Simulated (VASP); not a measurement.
Write the native input for VASP 6.6.1 that does the following.

```
Task                   : electric field gradients
Functional             : PBE
Potentials or basis    : VASP PAW PBE potentials, release 64 (Pb_d)
Cutoff                 : 520 eV
k mesh                 : 13 × 13 × 13
Occupations            : fermi-dirac, width 0.05 eV
Spin                   : no spin polarisation
Dipole correction      : no
Further INCAR settings : ALGO = Normal; EDIFF = 1e-08; NBANDS = 13
```

The structure of Pb lies in POSCAR:

```
Pb
1.0
    0.0000000000      2.5699106384      2.5699106384
    2.5699106384      0.0000000000      2.5699106384
    2.5699106384      2.5699106384      0.0000000000
Pb
1
Direct
    0.0000000000      0.0000000000      0.0000000000
```

The input as run:

INCAR

```
SYSTEM = Pb
PREC = Accurate
ENCUT = 520
EDIFF = 1E-8
ISMEAR = -1
SIGMA = 0.05
LREAL = .False.
LASPH = .True.
NELM = 100
ALGO = Normal
ISIF = 2
LWAVE = .False.
LCHARG = .False.
GGA = PE
LEFG = .True.
NBANDS = 13
```

KPOINTS

```
regular mesh
0
Gamma
  13 13 13
  0 0 0
```

Potentials or basis: VASP PAW PBE potentials, release 64 (Pb_d).

Run with:

```sh
$ cat potpaw_PBE.64/Pb_d/POTCAR > POTCAR
$ mpirun -np 1 vasp_std > vasp.out
```

It gave:

| Item | Value |
| --- | --- |
| Pressure | -2.0 GPa |
| Band gap on the k mesh | zero (bands 7 and 8 overlap by 8.00 eV) |
| Largest electric field gradient by atom | under 0.05 V/Å² on every atom |

Caveat: spin-orbit coupling is left out, which moves the levels of the heavy elements.

Run time: 14 s on 1 thread of Intel(R) Xeon(R) 6975P-C (Granite Rapids) (shared host), peak memory 0.17 GiB.
